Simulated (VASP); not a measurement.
# AlN (Fm-3m) in VASP: a series of runs

Runs on AlN. Level: LDA. Tasks: single point, relaxation of cell and atoms.

Program: VASP 6.6.1. These are calculated values, not measurements. Logs are shortened: lines on timing, memory, paths and dates and some standing lists are left out, and cuts for length are marked.

## Step 1: The cell of the first run

Symmetry: Fm-3m, No. 225, cubic system. Conventional cell: a = 4.009 Å, b = 4.009 Å, c = 4.009 Å, α = 90.00°, β = 90.00°, γ = 90.00°. Al (site symmetry m-3m) has 6 N at 2.00 Å within 2.7 Å. N (site symmetry m-3m) has 6 Al at 2.00 Å within 2.7 Å.

## Step 2: Single point, LDA

Contents of INCAR:

```
ALGO = Normal
EDIFF = 1E-6
ENCUT = 600
GGA_COMPAT = False
ISIF = 2
ISMEAR = 0
LASPH = True
LCHARG = True
LELF = True
LREAL = False
LVHAR = True
LWAVE = False
NBANDS = 11
NELM = 120
PREC = Accurate
SIGMA = 0.1
```

Contents of KPOINTS:

```
k-points
0
Gamma
  8 8 8
```

Contents of POSCAR:

```
AlN
1.0
    0.0000000000      2.0045623817      2.0045623817
    2.0045623817      0.0000000000      2.0045623817
    2.0045623817      2.0045623817      0.0000000000
Al N
1 1
Direct
    0.5000000000      0.5000000000      0.5000000000
    0.0000000000      0.0000000000      0.0000000000
```

Potentials or basis: VASP PAW LDA potentials, release 64 (Al, N).

Launch:

```console
> cat potpaw_LDA.64/Al/POTCAR potpaw_LDA.64/N/POTCAR > POTCAR
> mpirun -np 1 vasp_std > vasp.out
```

OUTCAR:

```text
EDIFF = 1E-6
   ENCUT = 600
   ISIF = 2
   ISMEAR = 0
   LASPH = True
   LREAL = False
   NELM = 120
   PREC = Accurate

 ion  position               nearest neighbor table
   1  0.500  0.500  0.500-   2 2.00   2 2.00   2 2.00   2 2.00   2 2.00   2 2.00
   2  0.000  0.000  0.000-   1 2.00   1 2.00   1 2.00   1 2.00   1 2.00   1 2.00

  LATTYP: Found a face centered cubic cell.
 ALAT       =     4.0091247634

  Lattice vectors:

 A1 = (   0.0000000000,   2.0045623817,   2.0045623817)
 A2 = (   2.0045623817,   0.0000000000,   2.0045623817)
 A3 = (   2.0045623817,   2.0045623817,   0.0000000000)

Analysis of symmetry for initial positions (statically):
=====================================================================
 Subroutine PRICEL returns:
 Original cell was already a primitive cell.

 Routine SETGRP: Setting up the symmetry group for a
 face centered cubic supercell.

 Subroutine GETGRP returns: Found 48 space group operations
 (whereof 48 operations were pure point group operations)
 out of a pool of 48 trial point group operations.

The static configuration has the point symmetry O_h .

Analysis of symmetry for dynamics (positions and initial velocities):
=====================================================================
 Subroutine PRICEL returns:
 Original cell was already a primitive cell.

 Routine SETGRP: Setting up the symmetry group for a
 face centered cubic supercell.

 Subroutine GETGRP returns: Found 48 space group operations
 (whereof 48 operations were pure point group operations)
 out of a pool of 48 trial point group operations.

The dynamic configuration has the point symmetry O_h .

 Subroutine INISYM returns: Found 48 space group operations
 (whereof 48 operations are pure point group operations),
 and found     1 'primitive' translations

----------------------------------------------------------------------------------------

                                     Primitive cell

  volume of cell :      16.1097

  direct lattice vectors                    reciprocal lattice vectors
     0.000000000  2.004562382  2.004562382    -0.249431000  0.249431000  0.249431000
     2.004562382  0.000000000  2.004562382     0.249431000 -0.249431000  0.249431000
     2.004562382  2.004562382  0.000000000     0.249431000  0.249431000 -0.249431000

  length of vectors
     2.834879307  2.834879307  2.834879307     0.432027165  0.432027165  0.432027165

  position of ions in fractional coordinates (direct lattice)
     0.500000000  0.500000000  0.500000000
     0.000000000  0.000000000  0.000000000

  ion indices of the primitive-cell ions
   primitive index   ion index
                 1           1
                 2           2

----------------------------------------------------------------------------------------

 KPOINTS: k-points

Automatic generation of k-mesh.
 Grid dimensions read from file:
 generate k-points for:    8    8    8

 Generating k-lattice:

  Cartesian coordinates                     Fractional coordinates (reciprocal lattice)
    -0.031178875  0.031178875  0.031178875     0.125000000  0.000000000  0.000000000
     0.031178875 -0.031178875  0.031178875     0.000000000  0.125000000  0.000000000
     0.031178875  0.031178875 -0.031178875     0.000000000  0.000000000  0.125000000

  Length of vectors
     0.054003396  0.054003396  0.054003396

  Shift w.r.t. Gamma in fractional coordinates (k-lattice)
     0.000000000  0.000000000  0.000000000

 Subroutine IBZKPT returns following result:
 ===========================================

 Found     29 irreducible k-points:

 Following reciprocal coordinates:
            Coordinates               Weight
  0.000000  0.000000  0.000000      1.000000
  0.125000  0.000000  0.000000      8.000000
  0.250000  0.000000  0.000000      8.000000
  0.375000  0.000000  0.000000      8.000000
  0.500000  0.000000  0.000000      4.000000
  0.125000  0.125000  0.000000      6.000000
[... 16 lines left out ...]
  0.500000  0.250000  0.125000     48.000000
 -0.375000  0.250000  0.125000     24.000000
 [... further k-points ...]
   k-points           NKPTS =     29   k-points in BZ     NKDIM =     29   number of bands    NBANDS=     11
   number of dos      NEDOS =    301   number of ions     NIONS =      2
   total plane-waves  NPLWV =  13824
   dimension x,y,z NGX =    24 NGY =   24 NGZ =   24
   dimension x,y,z NGXF=    48 NGYF=   48 NGZF=   48
   ions per type =               1   1
   NGX,Y,Z   is equivalent  to a cutoff of  14.07, 14.07, 14.07 a.u.
   NGXF,Y,Z  is equivalent  to a cutoff of  28.15, 28.15, 28.15 a.u.
 SYSTEM =  unknown system
   PREC   = accura    normal or accurate (medium, high low for compatibility)
   ISTART =      0    job   : 0-new  1-cont  2-samecut
   ICHARG =      2    charge: 1-file 2-atom 10-const
   ISPIN  =      1    spin polarized calculation?
   LNONCOLLINEAR =      F non collinear calculations
   LSORBIT =      F    spin-orbit coupling
   LASPH  =      T    aspherical Exc in radial PAW
   ENCUT  =  600.0 eV  44.10 Ry    6.64 a.u.   5.66  5.66  5.66*2*pi/ulx,y,z
   NELM   =    120;   NELMIN=  2; NELMDL= -5     # of ELM steps
   EDIFF  = 0.1E-05   stopping-criterion for ELM
   LREAL  =      F    real-space projection
   EDIFFG = 0.1E-04   stopping-criterion for IOM
   NSW    =      0    number of steps for IOM
   IBRION =     -1    ionic relax: 0-MD 1-quasi-New 2-CG
   NFREE  =      0    steps in history (QN), initial steepest desc. (CG)
   ISIF   =      2    stress and relaxation
   ISYM   =      2    0-nonsym 1-usesym 2-fastsym
   POTIM  = 0.5000    time-step for ionic-motion
   TEBEG  =    0.0;   TEEND  =   0.0 temperature during run
   PSTRESS=    0.0 pullay stress
   NELECT =       8.0000    total number of electrons
   NUPDOWN=      -1.0000    fix difference up-down
   EMIN   =  10.00;   EMAX   =-10.00  energy-range for DOS
   EFERMI =   0.00;   METHOD = LEGACY
   ISMEAR =     0;   SIGMA  =   0.10  broadening in eV -4-tet -1-fermi 0-gaus
   EFERMI_NEDOS =   21; number of points for ismear=-14 and -15
   IALGO  =     38    algorithm
   IMIX   =      4    mixing-type and parameters
     AMIX     =   0.40;   BMIX     =  1.00
     AMIX_MAG =   1.60;   BMIX_MAG =  1.00
  volume/ion in A,a.u.               =       8.05        54.36
  Fermi-wavevector in a.u.,A,eV,Ry     =   1.296409  2.449857 22.866977  1.680675
  Thomas-Fermi vector in A             =   2.427867
   LORBIT       =      0    0 simple, 1 ext, 2 COOP (PROOUT), +10 PAW based schemes
   GGA     = CA    functional components
   LHFCALC =     F    Hartree Fock is set to
   AEXX    =    0.0000 exact exchange contribution
   IVDW    =     0    specifies the selected vdW correction
   LEPSILON=     F    determine dielectric tensor
   LRPA    =     F    only Hartree local field effects (RPA)
 non-spin polarized calculation
 Gauss-broadening in eV      SIGMA  =   0.10
  energy-cutoff  :      600.00
  volume of cell :       16.11
 maximum number of plane-waves:       546
   NGX = 11   NGY = 11   NGZ = 11

 number of electron       8.0000000 magnetization

 Free energy of the ion-electron system (eV)
  ---------------------------------------------------
  ext. energy  EPLUGINS =         0.00000000
  ---------------------------------------------------
  free energy    TOTEN  =       -16.23079260 eV

  energy without entropy =      -16.23079260  energy(sigma->0) =      -16.23079260

 E-fermi :  10.5902     XC(G=0): -12.6934

 val. band max:       10.0458020755   @ k =   0.0000   0.0000   0.0000
 cond. band min:      14.7526365092   @ k =   0.5000   0.5000   0.0000
 fundamental gap:      4.7068344336
 Fermi energy:        10.5901907336

 k-point     1 :       0.0000    0.0000    0.0000
  band No.  band energies     occupation
      1      -7.5972      2.00000
      2      10.0458      2.00000
      3      10.0458      2.00000
      4      10.0458      2.00000
      5      16.1901      0.00000
      6      22.1467      0.00000
      7      22.1467      0.00000
      8      22.1467      0.00000
      9      27.4403      0.00000
     10      27.8634      0.00000
     11      27.8634      0.00000

 k-point     2 :       0.1250    0.0000    0.0000
  band No.  band energies     occupation
      1      -7.2666      2.00000
      2       8.5576      2.00000
      3       9.8507      2.00000
      4       9.8507      2.00000
      5      16.9854      0.00000
      6      21.0167      0.00000
      7      22.5846      0.00000
      8      22.5846      0.00000
      9      25.9528      0.00000
     10      25.9528      0.00000
     11      28.3156      0.00000

 k-point     3 :       0.2500    0.0000    0.0000
  band No.  band energies     occupation
      1      -6.3217      2.00000
      2       5.6665      2.00000
      3       9.4280      2.00000
      4       9.4280      2.00000
      5      17.1542      0.00000
      6      21.3010      0.00000
      7      22.3688      0.00000
      8      22.3688      0.00000
      9      26.2535      0.00000
     10      26.2535      0.00000
     11      27.3100      0.00000

 k-point     4 :       0.3750    0.0000    0.0000
  band No.  band energies     occupation
      1      -4.9877      2.00000
      2       2.8854      2.00000
      3       9.0577      2.00000
      4       9.0577      2.00000
      5      16.5698      0.00000
      6      21.4265      0.00000
      7      21.4265      0.00000
      8      22.8526      0.00000
      9      26.4446      0.00000
     10      28.8683      0.00000
     11      28.8683      0.00000
[... 239 lines left out ...]
 k-point    22 :       0.3750    0.2500    0.1250
  band No.  band energies     occupation
      1      -5.5386      2.00000
      2       5.3019      2.00000
      3       7.3986      2.00000
      4       8.8199      2.00000
      5      18.8140      0.00000
      6      18.9373      0.00000
      7      20.3903      0.00000
      8      23.9960      0.00000
      9      25.2715      0.00000
     10      29.6986      0.00000
     11      31.6440      0.00000

 k-point    23 :       0.5000    0.2500    0.1250
  band No.  band energies     occupation
      1      -4.3340      2.00000
      2       3.4735      2.00000
      3       6.4651      2.00000
      4       8.2666      2.00000
      5      18.4745      0.00000
      6      19.2659      0.00000
      7      20.9855      0.00000
      8      23.3970      0.00000
      9      27.0757      0.00000
     10      30.2565      0.00000
     11      32.0886      0.00000

 k-point    24 :      -0.3750    0.2500    0.1250
  band No.  band energies     occupation
      1      -3.6254      2.00000
      2       2.4320      2.00000
      3       6.2458      2.00000
      4       7.9924      2.00000
      5      18.5927      0.00000
      6      18.6473      0.00000
      7      22.4774      0.00000
      8      22.8932      0.00000
      9      28.2973      0.00000
     10      29.1804      0.00000
     11      32.5750      0.00000

 [... further k-points ...]

------------------------ aborting loop because EDIFF is reached ----------------------------------------

  FORCE on cell =-STRESS in cart. coord.  units (eV):
  Direction    XX          YY          ZZ          XY          YZ          ZX
  --------------------------------------------------------------------------------------
  -------------------------------------------------------------------------------------
  Total        0.0909597      0.0909597      0.0909597     -0.0000000      0.0000000     -0.0000000
  in kB        9.0462986      9.0462986      9.0462986     -0.0000000      0.0000000     -0.0000000
  external PRESSURE =       9.0462986 kB  Pullay stress =       0.0000000 kB

 VOLUME and BASIS-vectors are now :
 -----------------------------------------------------------------------------
  energy-cutoff  :      600.00
  volume of cell :       16.11
      direct lattice vectors                 reciprocal lattice vectors
     0.000000000  2.004562382  2.004562382    -0.249431000  0.249431000  0.249431000
     2.004562382  0.000000000  2.004562382     0.249431000 -0.249431000  0.249431000
     2.004562382  2.004562382  0.000000000     0.249431000  0.249431000 -0.249431000

 POSITION                                       TOTAL-FORCE (eV/Angst)
 -----------------------------------------------------------------------------------
      2.00456      2.00456      2.00456         0.000000     -0.000000     -0.000000
      0.00000      0.00000      0.00000        -0.000000      0.000000      0.000000
 -----------------------------------------------------------------------------------
    total drift:                                0.000000     -0.000000     -0.000000

  FREE ENERGIE OF THE ION-ELECTRON SYSTEM (eV)
  ---------------------------------------------------
  free  energy   TOTEN  =       -16.2307925964 eV

  energy  without entropy=      -16.2307925964  energy(sigma->0) =      -16.23079260
```

It took 4.1 s on 1 thread of Intel Xeon Platinum 8259CL at 2.50GHz (Skylake/Cascade Lake), shared host; peak memory 0.12 GiB.

Results:

```
Free energy            : -16.2308 eV
Pressure               : 0.9 GPa
Band gap on the k mesh : 4.71 eV (least direct gap 6.14 eV)
```

A k mesh can miss the band edges.

## Step 3: Single point, LDA

Contents of INCAR:

```
SYSTEM = AlN
  PREC = Accurate
  ENCUT = 600
  EDIFF = 1E-6
  ISMEAR = 0
  SIGMA = 0.02
  LREAL = .FALSE.
  LASPH = .TRUE.
  NELM = 120
  ALGO = Normal
  ISIF = 2
  LWAVE = .FALSE.
  LCHARG = .FALSE.
  NBANDS = 11
  GGA_COMPAT = .FALSE.
```

Contents of KPOINTS:

```
regular mesh
0
G
  14 14 14
  0 0 0
```

Contents of POSCAR:

```
AlN
1.0
    0.0000000000      2.0050879255      2.0050879255
    2.0050879255      0.0000000000      2.0050879255
    2.0050879255      2.0050879255      0.0000000000
Al N
1 1
Direct
    0.5000000000      0.5000000000      0.5000000000
    0.0000000000      0.0000000000      0.0000000000
```

Potentials or basis: VASP PAW LDA potentials, release 64 (Al, N).

Launch:

```console
> cat potpaw_LDA.64/Al/POTCAR potpaw_LDA.64/N/POTCAR > POTCAR
> mpirun -np 1 vasp_std > vasp.out
```

Wall time 11 s (1 thread of Intel Xeon Platinum 8259CL at 2.50GHz (Skylake/Cascade Lake), shared host); peak memory 0.13 GiB.

Results (log left out):

* Free energy: -16.2313 eV
* Pressure: 0.7 GPa
* Band gap on the k mesh: 4.70 eV (least direct gap 6.13 eV)

Levels at points of the mesh, in eV from the valence-band top:
```csv
k point,band 1,band 2,band 3,band 4,band 5,band 6,band 7,band 8,band 9
"(0.00, 0.00, 0.00)",-17.64,0.00,0.00,0.00,6.13,12.10,12.10,12.10,17.39
"(0.50, 0.00, 0.00)",-14.20,-8.51,-1.13,-1.13,6.28,11.00,11.00,13.49,16.14
"(0.50, 0.50, 0.00)",-13.15,-7.58,-2.88,-2.88,4.70,5.15,14.19,17.38,17.38
```

A k mesh can miss the band edges.

## Step 4: Relaxation of cell and atoms, LDA

Contents of INCAR:

```
PREC = Accurate ; ENCUT = 600
EDIFF = 1E-7 ; ISMEAR = 0
SIGMA = 0.02 ; LREAL = F
LASPH = T ; NELM = 120
ALGO = Normal ; ISIF = 3
LWAVE = F ; LCHARG = F
IBRION = 2 ; NSW = 100
EDIFFG = -0.002 ; GGA_COMPAT = F
NELMIN = 4
```

Contents of KPOINTS:

```
Automatic mesh
0
Gamma
  14 14 14
```

Contents of POSCAR:

```
AlN
1.0
    0.0000000000      2.0045623817      2.0045623817
    2.0045623817      0.0000000000      2.0045623817
    2.0045623817      2.0045623817      0.0000000000
Al N
1 1
Direct
    0.5000000000      0.5000000000      0.5000000000
    0.0000000000      0.0000000000      0.0000000000
```

Launch:

```console
> cat potpaw_LDA.64/Al/POTCAR potpaw_LDA.64/N/POTCAR > POTCAR
> mpirun -np 1 vasp_std > vasp.out
```

Run time: 16 s. Hardware: 1 thread of Intel Xeon Platinum 8259CL at 2.50GHz (Skylake/Cascade Lake), shared host; peak memory 0.13 GiB.

It converged, with:

```
Free energy                           : -16.2314 eV
Relaxed volume                        : 8.08 Å³/atom
Relaxed cell                          : a = 2.838 Å, b = 2.838 Å, c = 2.838 Å, α = 60.00°, β = 60.00°, γ = 60.00°
Space group after relaxing (to 0.1 Å) : Fm-3m (No. 225)
Energy gained by relaxing             : 0.1 meV/atom
Ionic steps                           : 3
Pressure after relaxing               : 0.0 GPa
Band gap on the k mesh                : 4.68 eV (least direct gap 6.10 eV)
```

The path:
```csv
step,energy change (eV),largest force (eV/Å),pressure (GPa),volume (Å³)
1,0.0000,0.0000,0.92,16.11
2,0.0000,0.0000,-0.93,16.22
3,-0.0002,0.0000,0.00,16.16
```

Final structure:
```xyz
2
Lattice="0.0000 2.0068 2.0068 2.0068 0.0000 2.0068 2.0068 2.0068 0.0000" Properties=species:S:1:pos:R:3 pbc="T T T"
Al    2.0068    2.0068    2.0068
N     0.0000    0.0000    0.0000
```

Levels at points of the mesh, in eV from the valence-band top:
```tsv
k point	band 1	band 2	band 3	band 4	band 5	band 6	band 7	band 8
(0.00, 0.00, 0.00)	-17.61	0.00	0.00	0.00	6.10	12.09	12.09	12.09
(0.50, 0.00, 0.00)	-14.18	-8.49	-1.12	-1.12	6.27	10.98	10.98	13.45
(0.50, 0.50, 0.00)	-13.14	-7.56	-2.87	-2.87	4.68	5.16	14.16	17.34
```

## Step 5: Overview

| task | cell | k mesh | smearing | gap on the mesh (eV) | pressure (GPa) |
| --- | --- | --- | --- | --- | --- |
| single point | a = 2.835 Å, angles 60.0°, 2 atoms | 8 × 8 × 8 | gaussian 0.1 eV | 4.71 | 0.9 |
| single point | a = 2.836 Å, angles 60.0°, 2 atoms | 14 × 14 × 14 | gaussian 0.02 eV | 4.70 | 0.7 |
| relaxation of cell and atoms | relaxed from a = 2.835 Å, angles 60.0°, 2 atoms | 14 × 14 × 14 | gaussian 0.02 eV | 4.68 | 0.0 |

Alike in all rows: level LDA; potentials or basis VASP PAW LDA potentials, release 64 (Al, N); no spin polarisation; cutoff (eV) 600.

Total energies depend on the potentials used, so only differences within one code and one set of settings carry meaning.
